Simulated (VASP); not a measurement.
# Al2Cu (I4/mcm) in VASP: single point with PBE

Aim: the single point of Al2Cu with PBE.

Program: VASP 6.6.1. These are calculated values, not measurements. Logs are shortened: lines on timing, memory, paths and dates and some standing lists are left out, and cuts for length are marked.

## Step 1: The cell of the first run

Symmetry: I4/mcm, No. 140, tetragonal system. The conventional cell has a = 6.050 Å, b = 6.050 Å, c = 4.887 Å, α = 90.00°, β = 90.00°, γ = 90.00°. Al (site symmetry m2m) has 4 Cu at 2.58 Å and 11 Al at 2.72 to 3.22 Å within 3.4 Å. Cu (site symmetry 422) has 2 Cu at 2.44 Å and 8 Al at 2.58 Å within 3.2 Å.

## Step 2: Single point, PBE

INCAR

```
ALGO = Normal ; EDIFF = 1E-6
ENCUT = 600 ; GGA = PE
GGA_COMPAT = F ; ISIF = 2
ISMEAR = 1 ; LASPH = T
LCHARG = F ; LREAL = F
LWAVE = F ; NBANDS = 26
NELM = 120 ; PREC = Accurate
SIGMA = 0.1
```

KPOINTS

```
k-points
0
Gamma
  10 10 10
```

POSCAR

```
Al2Cu
1.0
   -3.0249688721      3.0249688721      2.4432974622
    3.0249688721     -3.0249688721      2.4432974622
    3.0249688721      3.0249688721     -2.4432974622
Al Cu
4 2
Direct
    0.3411872984      0.1588127016      0.5000000000
    0.1588127016      0.6588127016      0.8176254032
    0.8411872984      0.3411872984      0.1823745968
    0.6588127016      0.8411872984      0.5000000000
    0.7500000000      0.7500000000      0.0000000000
    0.2500000000      0.2500000000      0.0000000000
```

Potentials or basis: VASP PAW PBE potentials, release 64 (Al, Cu).

Launch:

```
$ cat potpaw_PBE.64/Al/POTCAR potpaw_PBE.64/Cu/POTCAR > POTCAR
$ mpirun -np 1 vasp_std > vasp.out
```

OUTCAR:

```text
EDIFF = 1E-6
   ENCUT = 600
   GGA = PE
   ISIF = 2
   ISMEAR = 1
   LASPH = T
   LREAL = F
   NELM = 120
   PREC = Accurate

 ion  position               nearest neighbor table
   1  0.341  0.159  0.500-   6 2.58   6 2.58   5 2.58   5 2.58   4 2.72   4 2.90   4 2.90   2 3.11
                             3 3.11   2 3.11   3 3.11   3 3.22   2 3.22   3 3.22   2 3.22
   2  0.159  0.659  0.818-   5 2.58   6 2.58   5 2.58   6 2.58   3 2.72   3 2.90   3 2.90   4 3.11
                             1 3.11   1 3.11   4 3.11   1 3.22   4 3.22   1 3.22   4 3.22
   3  0.841  0.341  0.182-   5 2.58   6 2.58   5 2.58   6 2.58   2 2.72   2 2.90   2 2.90   4 3.11
                             1 3.11   1 3.11   4 3.11   1 3.22   4 3.22   1 3.22   4 3.22
   4  0.659  0.841  0.500-   5 2.58   5 2.58   6 2.58   6 2.58   1 2.72   1 2.90   1 2.90   2 3.11
                             3 3.11   2 3.11   3 3.11   3 3.22   2 3.22   2 3.22   3 3.22
   5  0.750  0.750  0.000-   6 2.44   6 2.44   3 2.58   4 2.58   3 2.58   4 2.58   2 2.58   2 2.58
                             1 2.58   1 2.58
   6  0.250  0.250  0.000-   5 2.44   5 2.44   2 2.58   3 2.58   3 2.58   1 2.58   2 2.58   1 2.58
                             4 2.58   4 2.58

  LATTYP: Found a body centered tetragonal cell.
 ALAT       =     6.0499377442
 C/A-ratio  =     0.8077099519

  Lattice vectors:

 A1 = (  -3.0249688721,   3.0249688721,   2.4432974622)
 A2 = (   3.0249688721,  -3.0249688721,   2.4432974622)
 A3 = (   3.0249688721,   3.0249688721,  -2.4432974622)

Analysis of symmetry for initial positions (statically):
=====================================================================
 Subroutine PRICEL returns:
 Original cell was already a primitive cell.

 Routine SETGRP: Setting up the symmetry group for a
 body centered tetragonal supercell.

 Subroutine GETGRP returns: Found 16 space group operations
 (whereof  8 operations were pure point group operations)
 out of a pool of 16 trial point group operations.

The static configuration has the point symmetry C_4h.
 The point group associated with its full space group is D_4h.

Analysis of symmetry for dynamics (positions and initial velocities):
=====================================================================
 Subroutine PRICEL returns:
 Original cell was already a primitive cell.

 Routine SETGRP: Setting up the symmetry group for a
 body centered tetragonal supercell.

 Subroutine GETGRP returns: Found 16 space group operations
 (whereof  8 operations were pure point group operations)
 out of a pool of 16 trial point group operations.

The dynamic configuration has the point symmetry C_4h.
 The point group associated with its full space group is D_4h.

 Subroutine INISYM returns: Found 16 space group operations
 (whereof  8 operations are pure point group operations),
 and found     1 'primitive' translations

----------------------------------------------------------------------------------------

                                     Primitive cell

  volume of cell :      89.4290

  direct lattice vectors                    reciprocal lattice vectors
    -3.024968872  3.024968872  2.443297462     0.000000000  0.165290957  0.204641476
     3.024968872 -3.024968872  2.443297462     0.165290957  0.000000000  0.204641476
     3.024968872  3.024968872 -2.443297462     0.165290957  0.165290957  0.000000000

  length of vectors
     4.926517618  4.926517618  4.926517618     0.263057473  0.263057473  0.233756713

  position of ions in fractional coordinates (direct lattice)
     0.341187298  0.158812702  0.500000000
     0.158812702  0.658812702  0.817625403
     0.841187298  0.341187298  0.182374597
     0.658812702  0.841187298  0.500000000
     0.750000000  0.750000000  0.000000000
     0.250000000  0.250000000  0.000000000

  ion indices of the primitive-cell ions
   primitive index   ion index
                 1           1
                 2           2
                 3           3
                 4           4
                 5           5
                 6           6

----------------------------------------------------------------------------------------

 KPOINTS: k-points

Automatic generation of k-mesh.
 Grid dimensions read from file:
 generate k-points for:   10   10   10

 Generating k-lattice:

  Cartesian coordinates                     Fractional coordinates (reciprocal lattice)
     0.000000000  0.016529096  0.020464148     0.100000000  0.000000000  0.000000000
     0.016529096  0.000000000  0.020464148     0.000000000  0.100000000  0.000000000
     0.016529096  0.016529096  0.000000000     0.000000000  0.000000000  0.100000000

  Length of vectors
     0.026305747  0.026305747  0.023375671

  Shift w.r.t. Gamma in fractional coordinates (k-lattice)
     0.000000000  0.000000000  0.000000000

 Subroutine IBZKPT returns following result:
 ===========================================

 Found    102 irreducible k-points:

 Following reciprocal coordinates:
            Coordinates               Weight
  0.000000  0.000000  0.000000      1.000000
  0.100000  0.000000 -0.000000      8.000000
  0.200000  0.000000 -0.000000      8.000000
  0.300000  0.000000  0.000000      8.000000
  0.400000  0.000000  0.000000      8.000000
  0.500000  0.000000 -0.000000      4.000000
[... 16 lines left out ...]
  0.300000  0.300000  0.000000      8.000000
  0.400000  0.300000  0.000000     16.000000
 [... further k-points ...]
   k-points           NKPTS =    102   k-points in BZ     NKDIM =    102   number of bands    NBANDS=     26
   number of dos      NEDOS =    301   number of ions     NIONS =      6
   total plane-waves  NPLWV =  64000
   dimension x,y,z NGX =    40 NGY =   40 NGZ =   40
   dimension x,y,z NGXF=    80 NGYF=   80 NGZF=   80
   ions per type =               4   2
   NGX,Y,Z   is equivalent  to a cutoff of  13.50, 13.50, 13.50 a.u.
   NGXF,Y,Z  is equivalent  to a cutoff of  27.00, 27.00, 27.00 a.u.
 SYSTEM =  unknown system
   PREC   = accura    normal or accurate (medium, high low for compatibility)
   ISTART =      0    job   : 0-new  1-cont  2-samecut
   ICHARG =      2    charge: 1-file 2-atom 10-const
   ISPIN  =      1    spin polarized calculation?
   LNONCOLLINEAR =      F non collinear calculations
   LSORBIT =      F    spin-orbit coupling
   LASPH  =      T    aspherical Exc in radial PAW
   ENCUT  =  600.0 eV  44.10 Ry    6.64 a.u.   9.84  9.84  9.84*2*pi/ulx,y,z
   NELM   =    120;   NELMIN=  2; NELMDL= -5     # of ELM steps
   EDIFF  = 0.1E-05   stopping-criterion for ELM
   LREAL  =      F    real-space projection
[... 7 lines left out ...]
   TEBEG  =    0.0;   TEEND  =   0.0 temperature during run
   PSTRESS=    0.0 pullay stress
   NELECT =      34.0000    total number of electrons
   NUPDOWN=      -1.0000    fix difference up-down
   EMIN   =  10.00;   EMAX   =-10.00  energy-range for DOS
   EFERMI =   0.00;   METHOD = LEGACY
   ISMEAR =     1;   SIGMA  =   0.10  broadening in eV -4-tet -1-fermi 0-gaus
   EFERMI_NEDOS =   21; number of points for ismear=-14 and -15
   IALGO  =     38    algorithm
   IMIX   =      4    mixing-type and parameters
     AMIX     =   0.40;   BMIX     =  1.00
     AMIX_MAG =   1.60;   BMIX_MAG =  1.00
  volume/ion in A,a.u.               =      14.90       100.58
  Fermi-wavevector in a.u.,A,eV,Ry     =   1.185974  2.241165 19.137054  1.406534
  Thomas-Fermi vector in A             =   2.322156
   LORBIT       =      0    0 simple, 1 ext, 2 COOP (PROOUT), +10 PAW based schemes
   GGA     = PE    functional components
   LHFCALC =     F    Hartree Fock is set to
   AEXX    =    0.0000 exact exchange contribution
   IVDW    =     0    specifies the selected vdW correction
   LEPSILON=     F    determine dielectric tensor
   LRPA    =     F    only Hartree local field effects (RPA)
 non-spin polarized calculation
 Methfessel and Paxton  Order N= 1 SIGMA  =   0.10
  energy-cutoff  :      600.00
  volume of cell :       89.43
 maximum number of plane-waves:      3018
   NGX = 19   NGY = 19   NGZ = 19

 number of electron      33.9999976 magnetization

 Free energy of the ion-electron system (eV)
  ---------------------------------------------------
  ext. energy  EPLUGINS =         0.00000000
  ---------------------------------------------------
  free energy    TOTEN  =       -23.38501989 eV

  energy without entropy =      -23.38555248  energy(sigma->0) =      -23.38519742

 E-fermi :   7.9372     XC(G=0): -10.8560

 val. band max:        7.9289577774   @ k =  -0.2000   0.2000   0.2000
 cond. band min:       7.9865080688   @ k =  -0.2000  -0.3000   0.2000
 fundamental gap:      0.0575502914
 Fermi energy:         7.9372384899

 k-point     1 :       0.0000    0.0000    0.0000
  band No.  band energies     occupation
      1      -2.7735      2.00000
      2       2.6735      2.00000
      3       2.8774      2.00000
      4       2.8774      2.00000
      5       2.9202      2.00000
      6       3.7908      2.00000
[... 18 lines left out ...]
     25      13.2562      0.00000
     26      13.8203      0.00000

 k-point     2 :       0.1000    0.0000   -0.0000
  band No.  band energies     occupation
      1      -2.6692      2.00000
      2       2.6627      2.00000
      3       2.8513      2.00000
      4       2.8714      2.00000
      5       2.9416      2.00000
      6       3.7735      2.00000
[... 18 lines left out ...]
     25      13.3714      0.00000
     26      14.0655      0.00000

 k-point     3 :       0.2000    0.0000   -0.0000
  band No.  band energies     occupation
      1      -2.3573      2.00000
      2       2.6388      2.00000
      3       2.6476      2.00000
      4       2.8515      2.00000
      5       2.9971      2.00000
      6       3.7021      2.00000
[... 572 lines left out ...]
 k-point    23 :       0.3000    0.3000    0.0000
  band No.  band energies     occupation
      1       0.1441      2.00000
      2       0.4709      2.00000
      3       0.5080      2.00000
      4       2.6275      2.00000
      5       3.4259      2.00000
      6       3.4567      2.00000
[... 18 lines left out ...]
     25      14.0283      0.00000
     26      15.0106      0.00000

 k-point    24 :       0.4000    0.3000    0.0000
  band No.  band energies     occupation
      1      -0.4170      2.00000
      2       0.3523      2.00000
      3       1.1296      2.00000
      4       2.7334      2.00000
      5       3.2693      2.00000
      6       3.4224      2.00000
[... 18 lines left out ...]
     25      14.9784      0.00000
     26      15.0003      0.00000

 [... further k-points ...]

------------------------ aborting loop because EDIFF is reached ----------------------------------------

  FORCE on cell =-STRESS in cart. coord.  units (eV):
  Direction    XX          YY          ZZ          XY          YZ          ZX
  --------------------------------------------------------------------------------------
  -------------------------------------------------------------------------------------
  Total        0.1158464      0.1158464      0.1296054      0.0000000      0.0000000      0.0000000
  in kB        2.0754637      2.0754637      2.3219643      0.0000000      0.0000000      0.0000000
  external PRESSURE =       2.1576306 kB  Pullay stress =       0.0000000 kB

 VOLUME and BASIS-vectors are now :
 -----------------------------------------------------------------------------
  energy-cutoff  :      600.00
  volume of cell :       89.43
      direct lattice vectors                 reciprocal lattice vectors
    -3.024968872  3.024968872  2.443297462     0.000000000  0.165290957  0.204641476
     3.024968872 -3.024968872  2.443297462     0.165290957  0.000000000  0.204641476
     3.024968872  3.024968872 -2.443297462     0.165290957  0.165290957  0.000000000

 POSITION                                       TOTAL-FORCE (eV/Angst)
 -----------------------------------------------------------------------------------
      0.96081      2.06416      0.00000        -0.000008      0.000008      0.000000
      3.98578      0.96081     -0.00000        -0.000008     -0.000008      0.000000
     -0.96081      2.06416      2.44330         0.000008      0.000008     -0.000000
      2.06416      0.96081      2.44330         0.000008     -0.000008      0.000000
      0.00000      0.00000      3.66495         0.000000     -0.000000      0.000000
      0.00000      0.00000      1.22165        -0.000000     -0.000000      0.000000
 -----------------------------------------------------------------------------------
    total drift:                               -0.000000     -0.000000      0.000000

  FREE ENERGIE OF THE ION-ELECTRON SYSTEM (eV)
  ---------------------------------------------------
  free  energy   TOTEN  =       -23.3850198941 eV

  energy  without entropy=      -23.3855524813  energy(sigma->0) =      -23.38519742
```

Wall time 5.4 min (1 thread of Oxide Virtual Turin-like, shared host); peak memory 0.37 GiB.

Results:

```
Free energy            : -23.3850 eV
Pressure               : 0.2 GPa
Band gap on the k mesh : zero (bands 17 and 18 overlap by 4.31 eV)
```

Levels at points of the mesh, in eV from the Fermi level:
```csv
k point,band 14,band 15,band 16,band 17,band 18,band 19,band 20,band 21
"(0.00, 0.00, 0.00)",-1.91,-1.33,-1.17,-1.17,-0.80,-0.35,0.10,1.43
"(0.50, 0.00, 0.00)",-3.04,-2.56,-2.56,0.27,0.27,4.07,4.07,4.34
"(0.50, 0.50, 0.00)",-2.76,-1.38,-1.25,-0.97,-0.66,0.82,1.29,4.67
"(0.50, 0.50, 0.50)",-3.19,-3.19,-1.80,2.57,2.99,2.99,3.35,4.02
```

The gap in the log of VASP goes by the Fermi energy; the results here count the filled bands.